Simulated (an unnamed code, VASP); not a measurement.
# BaTe in VASP and in the unnamed code

```
Ba Te
1.0
     4.55586    0.00000    0.00000
    -2.27793    3.94549    0.00000
     0.00000    0.00000    7.42605
Ba Te
2 2
Direct
  0.33333 0.66667 0.00000
  0.66667 0.33333 0.50000
  0.33333 0.66667 0.37600
  0.66667 0.33333 0.87600
```

Alike in both runs: task relaxation of cell and atoms; functional PBE; k mesh 8 × 8 × 5; occupations fermi-dirac, width 0.08 eV; no spin polarisation.

|  | VASP | unnamed code |
| --- | --- | --- |
| version | VASP 6.6.1 | unnamed code |
| potentials or method | VASP PAW PBE potentials, release 64 (Ba_sv, Te) | PAW with the unnamed code's default frozen-core files, scalar-relativistic |
| plane-wave cutoff (eV) | 600 | 420 |
| valence electrons in the cell | 32 | 52 |

```csv
,VASP,unnamed code,unnamed code less VASP
relaxed volume (Å³/atom),54.64,54.19,-0.459
relaxed cell length with the largest relative difference (Å),7.029,7.000,-0.0285
```

VASP's potentials hold 32 valence electrons a cell and the unnamed code's 52, so a difference there can come from the potentials and not from the codes.

Neither program's run includes spin-orbit coupling. Noted on VASP's run: the volume moved by over 15 %.

Cost of the runs:

|  | VASP | unnamed code |
| --- | --- | --- |
| wall time | not given | 285 s |
| run on | 1 core | 1 thread |
| processor | Intel Xeon Platinum 8488C (Sapphire Rapids) | Arm Neoverse V1 |
| launch command | `mpirun -np 1 vasp_std > vasp.out` | `dft run input.yaml --threads 1 --pin off --max-ram 3072MiB --backend cpu --events-out ev --progress --plain --runs-dir out` |

Each time is that of a single run on a shared host, so it is rough. The unnamed code's time covers its whole relaxation, of 19 steps. The unnamed code was a development build.
